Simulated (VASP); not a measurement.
# Si15GeC15 (a cell with a defect): single point with LDA

Si15GeC15 (a cell with a defect):

```
Si Ge C
1.0
    -4.37971    4.37971   -4.37971
     4.37971    4.37971    4.37971
     4.37971   -4.37971   -4.37971
Si Ge C
15 1 15
Cartesian
  3.2816 -3.2837 -3.2846
  3.3678 -1.1745 -1.0154
  3.2893 1.0936 1.0941
  3.2827 3.2839 3.2769
  1.0125 -1.1743 -3.3706
  1.0974 3.2915 1.0952
  5.4751 1.0893 -1.1071
  -1.0971 1.0936 -3.2922
  -1.0982 3.2915 -1.1004
  3.3678 1.1810 -3.3708
  3.2893 3.2906 -1.1028
  -3.2799 3.2839 -3.2856
  1.1041 1.0893 -5.4781
  1.0998 3.2905 -3.2923
  1.1041 5.4776 -1.1071
  1.1068 1.0867 -1.1097
  4.3775 -2.1841 -2.2062
  4.3799 0.0160 -0.0119
  4.3886 2.1931 2.1994
  2.2032 -2.1841 -4.3805
  -0.0256 -0.0470 0.0226
  2.2405 2.2192 0.0228
  2.1938 4.3828 2.1864
  0.0089 0.0160 -4.3829
  -0.0257 2.2191 -2.2434
  -0.0023 4.3699 -0.0007
  4.3800 2.1846 -2.1803
  -2.2023 2.1930 -4.3915
  -2.1894 4.3827 -2.1968
  2.1774 2.1846 -4.3830
  2.1904 4.3793 -2.1934
```

| Quantity | Value |
| --- | --- |
| Program | VASP 6.6.1 |
| Task | single point |
| Functional | LDA |
| Potentials or basis | VASP PAW LDA potentials, release 64 (Si, Ge_d, C) |
| Cutoff | 520 eV |
| k mesh | 1 × 1 × 1, shifted |
| Occupations | fermi-dirac, width 0.01 eV |
| Spin | no spin polarisation |
| Dipole correction | no |
| Charge | 2 |
| Further INCAR settings | LREAL = Auto; ALGO = Normal; EDIFF = 1e-06; NBANDS = 88; NELECT = 132.0 |

* Largest force: 0.263 eV/Å

Forces in eV/Å, atoms in the order of the input:
```
Si   0.018 -0.005 -0.020
Si   0.093 -0.092  0.116
Si  -0.013  0.006 -0.014
Si   0.009  0.014  0.006
Si  -0.116 -0.093 -0.094
Si   0.008 -0.017 -0.020
Si   0.002  0.005  0.005
Si   0.010  0.007  0.013
Si   0.019 -0.017 -0.007
Si   0.092  0.115 -0.093
Si  -0.015 -0.012  0.007
Si  -0.005  0.013 -0.013
Si  -0.005  0.005 -0.003
Si  -0.008 -0.011  0.014
Si  -0.006 -0.001  0.007
Ge  -0.152  0.152  0.151
C   -0.012  0.011  0.016
C   -0.005 -0.015 -0.001
C    0.012  0.009 -0.004
C   -0.009  0.015  0.012
C    0.070  0.055 -0.069
C   -0.059 -0.067 -0.070
C   -0.001  0.008 -0.004
C    0.004 -0.017  0.006
C    0.070 -0.066  0.056
C   -0.014 -0.002  0.011
C   -0.004 -0.013  0.002
C    0.014  0.006 -0.005
C   -0.002  0.008 -0.004
C    0.007 -0.009  0.003
C   -0.002  0.007 -0.005
```

Levels at points of the mesh, in eV from the Fermi level:
| k point | band 63 | band 64 | band 65 | band 66 | band 67 | band 68 | band 69 | band 70 |
| --- | --- | --- | --- | --- | --- | --- | --- | --- |
| (0.25, 0.25, 0.25) | -0.38 | -0.38 | -0.27 | -0.27 | 2.41 | 2.56 | 2.56 | 3.92 |

Run time: 71 s on 1 thread of Intel Xeon 8481C (shared host), peak memory 0.33 GiB.

Caveat: the k points lie up to 1.01 Å⁻¹ apart, too coarse for converged energies, forces and pressures; the cell carries a net charge on a neutralising background, which shifts energy and pressure; the cell is charged against a uniform background, so pressure and absolute levels hang on convention.
